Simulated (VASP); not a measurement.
Wanted: the native input for a VASP 6.6.1 run.

```yaml
Task: single point
Functional: PBE
Potentials_or_basis: VASP PAW PBE potentials, release 64 (Ru_pv)
Cutoff: 520 eV
k_mesh: 18 × 18 × 10
Occupations: gaussian, width 0.15 eV
Spin: no spin polarisation
Dipole_correction: no
Further_INCAR_settings: ALGO = Fast; EDIFF = 1e-07; NBANDS = 21
```

The structure of Ru lies in POSCAR:

```
Ru
1.0
    2.7833000000      0.0000000000      0.0000000000
   -1.3916500000      2.4104085063      0.0000000000
    0.0000000000      0.0000000000      4.8123000000
Ru
2
Direct
    0.3333333333      0.6666666667      0.2500000000
    0.6666666667      0.3333333333      0.7500000000
```

One way to write it, as run:

INCAR

```
PREC = Accurate
ENCUT = 520
EDIFF = 1E-7
ISMEAR = 0
SIGMA = 0.15
LREAL = F
LASPH = T
NELM = 80
ALGO = Fast
ISIF = 2
LWAVE = F
LCHARG = F
GGA = PE
NBANDS = 21
```

KPOINTS

```
regular mesh
0
Gamma
  18 18 10
```

Potentials or basis: VASP PAW PBE potentials, release 64 (Ru_pv).

Run with:

```console
$ cat potpaw_PBE.64/Ru_pv/POTCAR > POTCAR
$ mpirun -np 1 vasp_std > vasp.out
```

Results of the run:

```json
{"Pressure": "-32.1 GPa", "Band gap on the k mesh": "zero (bands 14 and 15 overlap by 2.17 eV)"}
```

Caveat: the stress differs along the axes, from -48 to -24 GPa.

Wall time 54 s on 1 thread of Intel(R) Xeon(R) 6975P-C (Granite Rapids), on a shared host, peak memory 0.24 GiB.
